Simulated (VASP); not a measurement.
Write the native input for VASP 6.6.1 that does the following.

```yaml
Task: single point
Functional: PBE
Potentials_or_basis: VASP PAW PBE potentials, release 64 (O, H, S)
Cutoff: 520 eV
k_mesh: 1 × 1 × 1
Occupations: fermi-dirac, width 0.02 eV
Spin: no spin polarisation
Dipole_correction: no
Further_INCAR_settings: ALGO = Normal; EDIFF = 1e-06; NBANDS = 33
```

The structure of H10SO4 lies in POSCAR:

```
H10SO4
1.0
    6.1622400000      0.0000000000      0.0000000000
    0.0000000000      6.1622400000      0.0000000000
    0.0000000000      0.0000000000      6.1622400000
O H S
4 10 1
Direct
    0.4227521161      0.8221361064      0.1093758114
    0.1249870177      0.0420139430     -0.1232019525
   -0.1736057018      0.5599262606      1.1473425248
    0.1722101054      0.2735044399      0.3090921483
    0.5024796178      0.9612413668      0.0985518253
    0.5102689931      0.6778217012      0.1260580568
   -0.0166335618     -0.0294860311     -0.0970750896
    0.2105727787     -0.0433608558     -0.0233032144
   -0.0239036454      0.6028165083      1.1145622371
   -0.1742223607      0.5148614789      1.3016857506
    0.0671022226      0.1955782313      0.2192871423
    0.1521200083      0.2105565509      0.4507776393
    0.5191456354     -0.2353040453      0.6826900608
    0.4758821468      0.0193111596      0.5392032767
    0.6484492652     -0.0746481799      0.6175027263
```

The input as run:

INCAR

```
SYSTEM = H10SO4
  PREC = Accurate
  ENCUT = 520
  EDIFF = 1E-6
  ISMEAR = -1
  SIGMA = 0.02
  LREAL = .FALSE.
  LASPH = .TRUE.
  NELM = 120
  ALGO = Normal
  ISIF = 2
  LWAVE = .FALSE.
  LCHARG = .FALSE.
  GGA = PE
  NBANDS = 33
  GGA_COMPAT = .FALSE.
```

KPOINTS

```
regular mesh
0
G
  1 1 1
  0 0 0
```

Potentials or basis: VASP PAW PBE potentials, release 64 (O, H, S).

Launch:

```sh
$ cat potpaw_PBE.64/O/POTCAR potpaw_PBE.64/H/POTCAR potpaw_PBE.64/S/POTCAR > POTCAR
$ mpirun -np 1 vasp_gam > vasp.out
```

Results of the run:

```json
{
  "Pressure": "0.0 GPa",
  "Largest force": "3.051 eV/Å"
}
```

Caveat: the k points lie up to 1.02 Å⁻¹ apart, too coarse for converged energies, forces and pressures; the atoms stand as in a frame of molecular dynamics.

Wall time 18 s on 1 thread of Intel Xeon 8481C (shared host), peak memory 0.3 GiB.
